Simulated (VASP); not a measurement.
A run of VASP 6.6.1 is set up as follows.

Contents of INCAR:

```
PREC = Accurate
ENCUT = 600
EDIFF = 1E-6
ISMEAR = 0
SIGMA = 0.03
LREAL = F
LASPH = T
NELM = 120
ALGO = Normal
ISIF = 2
LWAVE = F
LCHARG = F
GGA = PE
NBANDS = 26
GGA_COMPAT = F
```

KPOINTS

```
Automatic mesh
0
Gamma
  8 8 5
```

The input POSCAR:

```
ZnO
1.0
    3.2305000018      0.0000000000      0.0000000000
   -1.6152500009      2.7976950685      0.0000000000
    0.0000000000      0.0000000000      5.2070000000
Zn O
2 2
Direct
    0.3333333333      0.6666666667      0.0013341994
    0.6666666667      0.3333333333      0.5013341994
    0.3333333333      0.6666666667      0.3806658006
    0.6666666667      0.3333333333      0.8806658006
```

Potentials or basis: VASP PAW PBE potentials, release 64 (Zn, O).

Launch:

```bash
$ cat potpaw_PBE.64/Zn/POTCAR potpaw_PBE.64/O/POTCAR > POTCAR
$ mpirun -np 1 vasp_std > vasp.out
```

Problem. Predict the pressure.

Solution. 7.6 GPa.

Problem. What does it give for the band gap on the k mesh?

Solution. 0.80 eV.

Stress tensor (GPa, compression positive):
```
7.57 0.00 0.00
0.00 7.57 0.00
0.00 0.00 7.70
```

Caveat: the cell stands under pressure; semilocal functionals underestimate gaps, and a narrow one can read as zero.

The PBE single point behind this (4 atoms in its input) needed 86 s on one MPI rank of Intel Xeon (Emerald Rapids). The host was shared with other jobs.
